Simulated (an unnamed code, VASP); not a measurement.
## One calculation of MgO, two programs

Contents of INCAR:

```
SYSTEM = MgO
  ALGO = Normal
  EDIFF = 1E-6
  ENCUT = 520
  GGA = PE
  ISIF = 2
  ISMEAR = 0
  LASPH = .TRUE.
  LCHARG = .TRUE.
  LELF = .TRUE.
  LREAL = .FALSE.
  LVHAR = .TRUE.
  LWAVE = .FALSE.
  NBANDS = 16
  NELM = 80
  PREC = Accurate
  SIGMA = 0.05
```

Contents of KPOINTS:

```
k-points
0
G
  9 9 6
  0 0 0
```

POSCAR

```
MgO
1.0
    3.3981675358      0.0000000000      0.0000000000
   -1.6990837679      2.9428994123      0.0000000000
    0.0000000000      0.0000000000      5.2495861087
Mg O
2 2
Direct
    0.3422748310      0.6845496620      0.0063188067
    0.6756081643      0.3512163287      0.5063188067
    0.3197497906      0.6394995812      0.3982811933
    0.6530831239      0.3061662478      0.8982811933
```

Input for the unnamed code:

```yaml
crystal:
  lattice:
    - [3.3981675358, 0.0, 0.0]
    - [-1.6990837679, 2.9428994123, 0.0]
    - [0.0, 0.0, 5.2495861087]
  atoms:
    - { symbol: Mg, position: [0.342274831, 0.684549662, 0.0063188067] }
    - { symbol: Mg, position: [0.6756081643, 0.3512163287, 0.5063188067] }
    - { symbol: O, position: [0.3197497906, 0.6394995812, 0.3982811933] }
    - { symbol: O, position: [0.6530831239, 0.3061662478, 0.8982811933] }
basis:
  ecutwfc: 520.0
kpoints:
  mp_grid: { grid: [9, 9, 6] }
hamiltonian:
  xc: pbe
  pseudopotentials: { kind: paw, paw: { folder: soft_1 } }
scf:
  occupations: { method: gaussian, width: 0.05 }
output:
  forces: true
  stress: true
  eigenvalues: true
```

Change from the starting cell: mode 11 frozen in at -0.078 Å, equal normal strain along x, y and z +0.0250.

Alike in both runs: task single point; functional PBE; k mesh 9 × 9 × 6; occupations gaussian, width 0.05 eV; no spin polarisation.

|  | VASP | unnamed code |
| --- | --- | --- |
| version | VASP 6.6.1 | unnamed code |
| potentials or method | VASP PAW PBE potentials, release 64 (Mg, O) | scalar-relativistic, plane waves, PAW |
| plane-wave cutoff (eV) | 520 | 520 |
| valence electrons in the cell | 16 | 32 |

|  | VASP | unnamed code | unnamed code less VASP |
| --- | --- | --- | --- |
| gap on the k mesh at the Fermi level (eV) | 2.97 | 2.99 | +0.021 |
| least direct gap on the mesh (eV) | 2.97 | 2.99 | +0.021 |
| pressure (GPa) | -6.7 | -6.3 | +0.45 |
| traceless stress, the component that is largest in VASP (GPa) | -1.95 | -1.93 | +0.020 |
| rms of the force components (eV/Å) | 0.577 | 0.572 | -0.0053 |

Atom by atom the forces differ by 0.005 eV/Å (rms over components). VASP's potentials hold 16 valence electrons a cell and the unnamed code's 32, so a difference there can come from the potentials and not from the codes.

Time and hardware:

- unnamed code: 30 s of wall time on 1 thread of an Arm Neoverse N1, started by `dft run input.yaml --threads 1 --pin off --max-ram 2048MiB --backend cpu --events-out ev --progress --plain --runs-dir out`.

Each time is that of a single run on a shared host, so it is rough. A time includes anything else that the run computed. The unnamed code was a development build. These times show the scale of the cost.
